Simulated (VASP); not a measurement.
# TiC (Fm-3m) in VASP: a series of runs, part 2 of 2

VASP 6.6.1.

## 5. Single point, LDA

This run uses another cell than the first one, of 10.34 Å³/atom.

File INCAR:

```
PREC = Accurate
ENCUT = 600
EDIFF = 1E-6
ISMEAR = -1
SIGMA = 0.2
LREAL = False
LASPH = True
NELM = 120
ALGO = Normal
ISIF = 2
LWAVE = False
LCHARG = False
GGA = CA
NBANDS = 15
GGA_COMPAT = False
```

File KPOINTS:

```
Automatic mesh
0
Gamma
  9 9 9
```

File POSCAR:

```
TiC
1.0
    0.0000000000      2.1783256499      2.1783256499
    2.1783256499      0.0000000000      2.1783256499
    2.1783256499      2.1783256499      0.0000000000
Ti C
1 1
Direct
    0.0000000000      0.0000000000      0.0000000000
    0.5000000000      0.5000000000      0.5000000000
```

Potentials or basis: VASP PAW LDA potentials, release 64 (Ti_sv, C).

Launch:

```
$ cat potpaw_LDA.64/Ti_sv/POTCAR potpaw_LDA.64/C/POTCAR > POTCAR
$ mpirun -np 1 vasp_std > vasp.out
```

OUTCAR:

```text
PREC = Accurate
   ENCUT = 600
   EDIFF = 1E-6
   ISMEAR = -1
   LREAL = False
   LASPH = True
   NELM = 120
   ISIF = 2
   GGA = CA

 ion  position               nearest neighbor table
   1  0.000  0.000  0.000-   2 2.18   2 2.18   2 2.18   2 2.18   2 2.18   2 2.18
   2  0.500  0.500  0.500-   1 2.18   1 2.18   1 2.18   1 2.18   1 2.18   1 2.18

  LATTYP: Found a face centered cubic cell.
 ALAT       =     4.3566512998

  Lattice vectors:

 A1 = (   0.0000000000,   2.1783256499,   2.1783256499)
 A2 = (   2.1783256499,   0.0000000000,   2.1783256499)
 A3 = (   2.1783256499,   2.1783256499,   0.0000000000)

Analysis of symmetry for initial positions (statically):
=====================================================================
 Subroutine PRICEL returns:
 Original cell was already a primitive cell.

 Routine SETGRP: Setting up the symmetry group for a
 face centered cubic supercell.

 Subroutine GETGRP returns: Found 48 space group operations
 (whereof 48 operations were pure point group operations)
 out of a pool of 48 trial point group operations.

The static configuration has the point symmetry O_h .

Analysis of symmetry for dynamics (positions and initial velocities):
=====================================================================
 Subroutine PRICEL returns:
 Original cell was already a primitive cell.

 Routine SETGRP: Setting up the symmetry group for a
 face centered cubic supercell.

 Subroutine GETGRP returns: Found 48 space group operations
 (whereof 48 operations were pure point group operations)
 out of a pool of 48 trial point group operations.

The dynamic configuration has the point symmetry O_h .

 Subroutine INISYM returns: Found 48 space group operations
 (whereof 48 operations are pure point group operations),
 and found     1 'primitive' translations

----------------------------------------------------------------------------------------

                                     Primitive cell

  volume of cell :      20.6728

  direct lattice vectors                    reciprocal lattice vectors
     0.000000000  2.178325650  2.178325650    -0.229534092  0.229534092  0.229534092
     2.178325650  0.000000000  2.178325650     0.229534092 -0.229534092  0.229534092
     2.178325650  2.178325650  0.000000000     0.229534092  0.229534092 -0.229534092

  length of vectors
     3.080617677  3.080617677  3.080617677     0.397564709  0.397564709  0.397564709

  position of ions in fractional coordinates (direct lattice)
     0.000000000  0.000000000  0.000000000
     0.500000000  0.500000000  0.500000000

  ion indices of the primitive-cell ions
   primitive index   ion index
                 1           1
                 2           2

----------------------------------------------------------------------------------------

 KPOINTS: Automatic mesh

Automatic generation of k-mesh.
 Grid dimensions read from file:
 generate k-points for:    9    9    9

 Generating k-lattice:

  Cartesian coordinates                     Fractional coordinates (reciprocal lattice)
    -0.025503788  0.025503788  0.025503788     0.111111111  0.000000000  0.000000000
     0.025503788 -0.025503788  0.025503788     0.000000000  0.111111111  0.000000000
     0.025503788  0.025503788 -0.025503788     0.000000000  0.000000000  0.111111111
[... 40 lines left out ...]
   number of dos      NEDOS =    301   number of ions     NIONS =      2
   total plane-waves  NPLWV =  21952
   dimension x,y,z NGX =    28 NGY =   28 NGZ =   28
   dimension x,y,z NGXF=    56 NGYF=   56 NGZF=   56
   ions per type =               1   1
   NGX,Y,Z   is equivalent  to a cutoff of  15.11, 15.11, 15.11 a.u.
   NGXF,Y,Z  is equivalent  to a cutoff of  30.22, 30.22, 30.22 a.u.
 SYSTEM =  unknown system
   PREC   = accura    normal or accurate (medium, high low for compatibility)
   ISTART =      0    job   : 0-new  1-cont  2-samecut
   ICHARG =      2    charge: 1-file 2-atom 10-const
   ISPIN  =      1    spin polarized calculation?
   LNONCOLLINEAR =      F non collinear calculations
   LSORBIT =      F    spin-orbit coupling
   LASPH  =      T    aspherical Exc in radial PAW
   ENCUT  =  600.0 eV  44.10 Ry    6.64 a.u.   6.15  6.15  6.15*2*pi/ulx,y,z
   NELM   =    120;   NELMIN=  2; NELMDL= -5     # of ELM steps
   EDIFF  = 0.1E-05   stopping-criterion for ELM
   LREAL  =      F    real-space projection
   EDIFFG = 0.1E-04   stopping-criterion for IOM
   NSW    =      0    number of steps for IOM
   IBRION =     -1    ionic relax: 0-MD 1-quasi-New 2-CG
   NFREE  =      0    steps in history (QN), initial steepest desc. (CG)
   ISIF   =      2    stress and relaxation
   ISYM   =      2    0-nonsym 1-usesym 2-fastsym
   POTIM  = 0.5000    time-step for ionic-motion
   TEBEG  =    0.0;   TEEND  =   0.0 temperature during run
   PSTRESS=    0.0 pullay stress
   NELECT =      16.0000    total number of electrons
   NUPDOWN=      -1.0000    fix difference up-down
   EMIN   =  10.00;   EMAX   =-10.00  energy-range for DOS
   EFERMI =   0.00;   METHOD = LEGACY
   ISMEAR =    -1;   SIGMA  =   0.20  broadening in eV -4-tet -1-fermi 0-gaus
   EFERMI_NEDOS =   21; number of points for ismear=-14 and -15
   IALGO  =     38    algorithm
   IMIX   =      4    mixing-type and parameters
     AMIX     =   0.40;   BMIX     =  1.00
     AMIX_MAG =   1.60;   BMIX_MAG =  1.00
  volume/ion in A,a.u.               =      10.34        69.75
  Fermi-wavevector in a.u.,A,eV,Ry     =   1.503080  2.840409 30.738945  2.259249
  Thomas-Fermi vector in A             =   2.614237
   LORBIT       =      0    0 simple, 1 ext, 2 COOP (PROOUT), +10 PAW based schemes
   GGA     = CA    functional components
   LHFCALC =     F    Hartree Fock is set to
   AEXX    =    0.0000 exact exchange contribution
   IVDW    =     0    specifies the selected vdW correction
   LEPSILON=     F    determine dielectric tensor
   LRPA    =     F    only Hartree local field effects (RPA)
 non-spin polarized calculation
  energy-cutoff  :      600.00
  volume of cell :       20.67
 maximum number of plane-waves:       702
 NGX is ok and might be reduce to    28

 number of electron      16.0000001 magnetization

 Free energy of the ion-electron system (eV)
  ---------------------------------------------------
  ext. energy  EPLUGINS =         0.00000000
  ---------------------------------------------------
  free energy    TOTEN  =       -20.49539702 eV

  energy without entropy =      -20.44340874  energy(sigma->0) =      -20.46940288

 E-fermi :   9.0035     XC(G=0): -12.8875

 val. band max:        8.9460759423   @ k =   0.4444   0.4444   0.0000
 cond. band min:       9.0771168082   @ k =   0.1111   0.1111   0.0000
 fundamental gap:      0.1310408659
 Fermi energy:         9.0034522508

 k-point     1 :       0.0000    0.0000    0.0000
  band No.  band energies     occupation
      1     -46.8925      2.00000
      2     -23.3091      2.00000
      3     -23.3091      2.00000
      4     -23.3091      2.00000
      5      -3.1070      2.00000
      6       9.6541      0.07443
      7       9.6541      0.07443
      8       9.6541      0.07443
      9      10.6874      0.00044
     10      10.6874      0.00044
     11      10.6874      0.00044
     12      10.7060      0.00040
     13      10.7060      0.00040
     14      19.3699      0.00000
[... 401 lines left out ...]
      2     -23.7222      2.00000
      3     -23.4683      2.00000
      4     -23.4683      2.00000
      5      -0.8441      2.00000
      6       5.5505      2.00000
      7       7.4616      1.99910
      8       8.9461      1.14247
      9       8.9461      1.14247
     10      11.6517      0.00000
     11      12.4898      0.00000
     12      12.4898      0.00000
     13      14.8889      0.00000
     14      20.5879      0.00000
     15      23.7483      0.00000

 [... further k-points ...]

------------------------ aborting loop because EDIFF is reached ----------------------------------------

  FORCE on cell =-STRESS in cart. coord.  units (eV):
  Direction    XX          YY          ZZ          XY          YZ          ZX
  --------------------------------------------------------------------------------------
  -------------------------------------------------------------------------------------
  Total       -2.0348762     -2.0348762     -2.0348762      0.0000000      0.0000000      0.0000000
  in kB     -157.7067099   -157.7067099   -157.7067099      0.0000000      0.0000000      0.0000000
  external PRESSURE =    -157.7067099 kB  Pullay stress =       0.0000000 kB

 VOLUME and BASIS-vectors are now :
 -----------------------------------------------------------------------------
  energy-cutoff  :      600.00
  volume of cell :       20.67
      direct lattice vectors                 reciprocal lattice vectors
     0.000000000  2.178325650  2.178325650    -0.229534092  0.229534092  0.229534092
     2.178325650  0.000000000  2.178325650     0.229534092 -0.229534092  0.229534092
     2.178325650  2.178325650  0.000000000     0.229534092  0.229534092 -0.229534092

 POSITION                                       TOTAL-FORCE (eV/Angst)
 -----------------------------------------------------------------------------------
      0.00000      0.00000      0.00000         0.000000     -0.000000     -0.000000
      2.17833      2.17833      2.17833        -0.000000      0.000000      0.000000
 -----------------------------------------------------------------------------------
    total drift:                               -0.000000      0.000000      0.000000

  FREE ENERGIE OF THE ION-ELECTRON SYSTEM (eV)
  ---------------------------------------------------
  free  energy   TOTEN  =       -20.4953970232 eV

  energy  without entropy=      -20.4434087371  energy(sigma->0) =      -20.46940288
```

stdout:

```text
POSCAR found type information on POSCAR TiC
 POSCAR found :  2 types and       2 ions
 scaLAPACK will be used
 LDA part: xc-table for (Slater(with rela. corr.)+CA(PZ))
 , standard interpolation
 POSCAR, INCAR and KPOINTS ok, starting setup
 FFT: planning ... GRIDC
 FFT: planning ... GRID_SOFT
 FFT: planning ... GRID
 WAVECAR not read
 entering main loop
```

Run time: 9.8 s. Hardware: 1 thread of Intel Xeon 8481C, shared host; peak memory 0.15 GiB.

What came out:

- Free energy: -20.4954 eV
- Pressure: -15.8 GPa
- Band gap on the k mesh: zero (bands 8 and 9 overlap by 1.00 eV)

Levels at points of the mesh, in eV from the Fermi level:
```csv
k point,band 4,band 5,band 6,band 7,band 8,band 9,band 10,band 11,band 12,band 13
"(0.00, 0.00, 0.00)",-32.31,-12.11,0.65,0.65,0.65,1.68,1.68,1.68,1.70,1.70
```

Caveat: the cell stands under tension.

## 6. Single point, LDA

This run uses another cell than the first one, of 10.07 Å³/atom.

File INCAR:

```
PREC     = Accurate       # precision mode
ENCUT    = 600            # plane-wave cutoff, eV
EDIFF    = 1E-6           # SCF threshold, eV
ISMEAR   = -1             # smearing method
SIGMA    = 0.2            # smearing width, eV
LREAL    = F              # projectors in reciprocal space
LASPH    = T              # aspherical terms in the spheres
NELM     = 120            # most SCF steps
ALGO     = Normal         # electronic algorithm
ISIF     = 2              # what is computed and relaxed
LWAVE    = F              # write WAVECAR
LCHARG   = F              # write CHGCAR
NBANDS   = 15             # bands
GGA_COMPAT= F
```

File KPOINTS:

```
regular mesh
0
Gamma
  9 9 9
```

File POSCAR:

```
TiC
1.0
    0.0000000000      2.1593000000      2.1593000000
    2.1593000000      0.0000000000      2.1593000000
    2.1593000000      2.1593000000      0.0000000000
Ti C
1 1
Direct
    0.0000000000      0.0000000000      0.0000000000
    0.5000000000      0.5000000000      0.5000000000
```

Potentials or basis: VASP PAW LDA potentials, release 64 (Ti_sv, C).

Launch:

```
$ cat potpaw_LDA.64/Ti_sv/POTCAR potpaw_LDA.64/C/POTCAR > POTCAR
$ mpirun -np 1 vasp_std > vasp.out
```

OUTCAR:

```text
PREC = Accurate
   ENCUT = 600
   EDIFF = 1E-6
   ISMEAR = -1
   LREAL = F
   LASPH = T
   NELM = 120
   ISIF = 2

 ion  position               nearest neighbor table
   1  0.000  0.000  0.000-   2 2.16   2 2.16   2 2.16   2 2.16   2 2.16   2 2.16
   2  0.500  0.500  0.500-   1 2.16   1 2.16   1 2.16   1 2.16   1 2.16   1 2.16

  LATTYP: Found a face centered cubic cell.
 ALAT       =     4.3186000000

  Lattice vectors:

[... 617 lines left out ...]

------------------------ aborting loop because EDIFF is reached ----------------------------------------

  FORCE on cell =-STRESS in cart. coord.  units (eV):
  Direction    XX          YY          ZZ          XY          YZ          ZX
  --------------------------------------------------------------------------------------
  -------------------------------------------------------------------------------------
  Total       -1.2334706     -1.2334706     -1.2334706     -0.0000000     -0.0000000      0.0000000
  in kB      -98.1455073    -98.1455073    -98.1455073     -0.0000000     -0.0000000      0.0000000
  external PRESSURE =     -98.1455073 kB  Pullay stress =       0.0000000 kB

 VOLUME and BASIS-vectors are now :
 -----------------------------------------------------------------------------
  energy-cutoff  :      600.00
  volume of cell :       20.14
      direct lattice vectors                 reciprocal lattice vectors
     0.000000000  2.159300000  2.159300000    -0.231556523  0.231556523  0.231556523
     2.159300000  0.000000000  2.159300000     0.231556523 -0.231556523  0.231556523
     2.159300000  2.159300000  0.000000000     0.231556523  0.231556523 -0.231556523

 POSITION                                       TOTAL-FORCE (eV/Angst)
 -----------------------------------------------------------------------------------
      0.00000      0.00000      0.00000        -0.000000     -0.000000      0.000000
      2.15930      2.15930      2.15930         0.000000      0.000000      0.000000
 -----------------------------------------------------------------------------------
    total drift:                                0.000000     -0.000000     -0.000000

  FREE ENERGIE OF THE ION-ELECTRON SYSTEM (eV)
  ---------------------------------------------------
  free  energy   TOTEN  =       -20.5376169491 eV

  energy  without entropy=      -20.4871608990  energy(sigma->0) =      -20.51238892
```

stdout:

```text
POSCAR found type information on POSCAR TiC
 POSCAR found :  2 types and       2 ions
 scaLAPACK will be used
 LDA part: xc-table for (Slater(with rela. corr.)+CA(PZ))
 , standard interpolation
 POSCAR, INCAR and KPOINTS ok, starting setup
 FFT: planning ... GRIDC
 FFT: planning ... GRID_SOFT
 FFT: planning ... GRID
 WAVECAR not read
 entering main loop
```

It took 22 s on 1 thread of Intel Xeon 8481C, shared host; peak memory 0.13 GiB.

Results:

```yaml
Free_energy: -20.5376 eV
Pressure: -9.8 GPa
Band_gap_on_the_k_mesh: zero (bands 8 and 9 overlap by 1.02 eV)
```

Caveat: the cell stands under tension.

## 7. Summary

| cell | gap on the mesh (eV) | pressure (GPa) |
| --- | --- | --- |
| a = 3.133 Å, angles 60.0°, 2 atoms | none | -25.7 |
| a = 3.026 Å, angles 60.0°, 2 atoms | none | -3.0 |
| a = 2.998 Å, angles 60.0°, 2 atoms | none | 5.0 |
| a = 3.081 Å, angles 60.0°, 2 atoms | none | -15.8 |
| a = 3.054 Å, angles 60.0°, 2 atoms | none | -9.8 |

Alike in all rows: task single point; level LDA; potentials or basis VASP PAW LDA potentials, release 64 (Ti_sv, C); no spin polarisation; k mesh 9 × 9 × 9; cutoff (eV) 600; smearing fermi-dirac 0.2 eV.

Caveats: the cell stands under tension (at least some runs); the cell stands under pressure (at least some runs).

Absolute energies hang on the potentials; compare differences alone.

The gap in the log of VASP goes by the Fermi energy; the results here count the filled bands.